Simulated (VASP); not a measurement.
Input of a VASP 6.6.1 run:

The input INCAR:

```
  ALGO = Normal
  EDIFF = 1E-7
  EDIFFG = -0.04
  ENCUT = 500
  GGA = PE
  GGA_COMPAT = F
  IBRION = 2
  ISIF = 3
  ISMEAR = 0
  LASPH = T
  LCHARG = F
  LREAL = F
  LWAVE = F
  NELM = 120
  NELMIN = 4
  NSW = 90
  PREC = Accurate
  SIGMA = 0.1
```

The input KPOINTS:

```
k-points
0
Gamma
  6 6 6
```

Contents of POSCAR:

```
AlP2
1.0
    1.6978249504      0.9802396921      5.1278656756
   -1.6978249504      0.9802396921      5.1278656756
    0.0000000000     -1.9604793843      5.1278656756
Al P
1 2
Direct
    0.0000000000      0.0000000000      0.0000000000
    0.7500000000      0.7500000000      0.7500000000
    0.2500000000      0.2500000000      0.2500000000
```

Potentials or basis: VASP PAW PBE potentials, release 64 (Al, P).

Launch:

```sh
$ cat potpaw_PBE.64/Al/POTCAR potpaw_PBE.64/P/POTCAR > POTCAR
$ mpirun -np 1 vasp_std > vasp.out
```

Task: Predict the space group after relaxing (to 0.1 Å).

Result: R-3m (No. 166).

Task: Predict the relaxed cell.

Result: a = 5.192 Å, b = 5.192 Å, c = 5.192 Å, α = 38.39°, β = 38.39°, γ = 38.39°.

Final structure:
```cif
data_structure
_symmetry_space_group_name_H-M 'P 1'
_symmetry_Int_Tables_number 1
_cell_length_a 5.1922
_cell_length_b 5.1922
_cell_length_c 5.1922
_cell_angle_alpha 38.391
_cell_angle_beta 38.391
_cell_angle_gamma 38.391
_cell_volume 48.49
loop_
_atom_site_label
_atom_site_type_symbol
_atom_site_fract_x
_atom_site_fract_y
_atom_site_fract_z
_atom_site_occupancy
Al1 Al 0.00000 0.00000 0.00000 1
P1 P 0.77849 0.77849 0.77849 1
P2 P 0.22151 0.22151 0.22151 1
```

Caveat: an odd number of electrons without spin polarisation forces a metal; a magnetic or distorted state may lie lower.

The PBE cell relaxation behind this (3 atoms in its input) took 7.3 min on one MPI rank of Intel Xeon (Emerald Rapids). The host was shared, so the time is rough.
